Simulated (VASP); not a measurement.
# La: relaxation of cell and atoms with PBE

The system is La.

```
La
1.0
     0.00000    2.87490    2.87490
     2.87490    0.00000    2.87490
     2.87490    2.87490    0.00000
La
2
Direct
  0.87500 0.87500 0.87500
  0.12500 0.12500 0.12500
```

This isn't the form of La at room conditions, which is double hcp.

```
Program                : VASP 6.6.1
Task                   : relaxation of cell and atoms
Functional             : PBE
Potentials or basis    : VASP PAW PBE potentials, release 64 (La)
Cutoff                 : 600 eV
k mesh                 : 12 × 12 × 12
Occupations            : fermi-dirac, width 0.05 eV
Spin                   : no spin polarisation
Target pressure        : 65 GPa
Dipole correction      : no
Further INCAR settings : ALGO = Normal; EDIFF = 1e-06; IBRION = 2; EDIFFG = -0.005; NSW = 32; ISIF = 3
```

```yaml
Relaxed_volume: 23.72 Å³/atom
Relaxed_cell: a = 4.064 Å, b = 4.064 Å, c = 4.064 Å, α = 60.00°, β = 60.00°, γ = 60.00°
Space_group_after_relaxing_to_0.1_Å: Fd-3m (No. 227)
Energy_change_on_relaxing_the_run_minimises_the_enthalpy: +15.6 meV/atom
Ionic_steps: 3
Pressure_after_relaxing: 65.0 GPa
Band_gap_on_the_k_mesh: zero (bands 11 and 12 overlap by 0.27 eV)
```

Step by step:
| step | energy change (eV) | largest force (eV/Å) | pressure (GPa) | volume (Å³) |
| --- | --- | --- | --- | --- |
| 1 | 0.0000 | 0.0000 | 64.53 | 47.52 |
| 2 | 0.1985 | 0.0000 | 67.61 | 47.04 |
| 3 | 0.0312 | 0.0000 | 64.99 | 47.45 |

Final structure:
```yaml
crystal:
  lattice:
    - [0.00000, 2.87335, 2.87335]
    - [2.87335, 0.00000, 2.87335]
    - [2.87335, 2.87335, 0.00000]
  atoms:
    - { symbol: La, position: [0.87500, 0.87500, 0.87500] }
    - { symbol: La, position: [0.12500, 0.12500, 0.12500] }
```

Levels at points of the mesh, in eV from the Fermi level:
```tsv
k point	band 7	band 8	band 9	band 10	band 11	band 12	band 13	band 14	band 15
(0.00, 0.00, 0.00)	-14.32	-14.32	-2.25	-1.16	-1.16	1.18	1.18	1.18	2.40
(0.50, 0.00, 0.00)	-13.19	-12.41	-1.64	-0.85	-0.85	-0.13	0.10	0.10	2.50
(0.50, 0.50, 0.00)	-11.67	-11.67	-2.24	-2.24	-0.23	-0.23	0.83	0.83	2.65
```

It took 62 s on 1 thread of Intel(R) Xeon(R) 6975P-C (Granite Rapids) (shared host), peak memory 0.23 GiB.

Caveat: the cell is relaxed towards a set pressure, so the run minimises the enthalpy, not the energy; spin-orbit coupling is left out, which moves the levels of the heavy elements.
